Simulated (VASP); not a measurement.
Wanted: the native input for a VASP 6.6.1 run.

| Property | Result |
| --- | --- |
| Task | single point |
| Functional | PBE |
| Potentials or basis | VASP PAW PBE potentials, release 64 (Si, P) |
| Cutoff | 500 eV |
| k mesh | 6 × 6 × 6 |
| Occupations | gaussian, width 0.2 eV |
| Spin | no spin polarisation |
| Dipole correction | no |
| Further INCAR settings | ALGO = Normal; EDIFF = 1e-06; NBANDS = 14 |

The structure of Si2P lies in POSCAR:

```
Si2P
1.0
    2.4972810066     -2.8706677178      0.0000000000
    2.4972810066      2.8706677178      0.0000000000
    0.0000000000      0.0000000000      3.4501315742
Si P
2 1
Direct
    0.2142313583      0.7857686417      0.5000000000
    0.7857686417      0.2142313583      0.5000000000
    0.5000000000      0.5000000000      0.0000000000
```

The cell was generated, and may not be a known phase.

The input as run:

INCAR

```
SYSTEM = Si2P
ALGO = Normal
EDIFF = 1E-6
ENCUT = 500
GGA = PE
GGA_COMPAT = .FALSE.
ISIF = 2
ISMEAR = 0
LASPH = .TRUE.
LCHARG = .FALSE.
LREAL = .FALSE.
LWAVE = .FALSE.
NBANDS = 14
NELM = 120
PREC = Accurate
SIGMA = 0.2
```

KPOINTS

```
k-points
0
G
  6 6 6
  0 0 0
```

Potentials or basis: VASP PAW PBE potentials, release 64 (Si, P).

Run with:

```console
$ cat potpaw_PBE.64/Si/POTCAR potpaw_PBE.64/P/POTCAR > POTCAR
$ mpirun -np 1 vasp_std > vasp.out
```

Results of the run:

```json
{
 "Pressure": "0.2 GPa",
 "Largest force": "0.024 eV/Å",
 "Band gap on the k mesh": "zero (an odd number of electrons rules out a gap without spin polarisation)"
}
```

Caveat: an odd number of electrons without spin polarisation forces a metal; a magnetic or distorted state may lie lower.

Wall time 19 s on 1 thread of Intel Xeon 8481C, with other jobs on the host, peak memory 0.16 GiB.
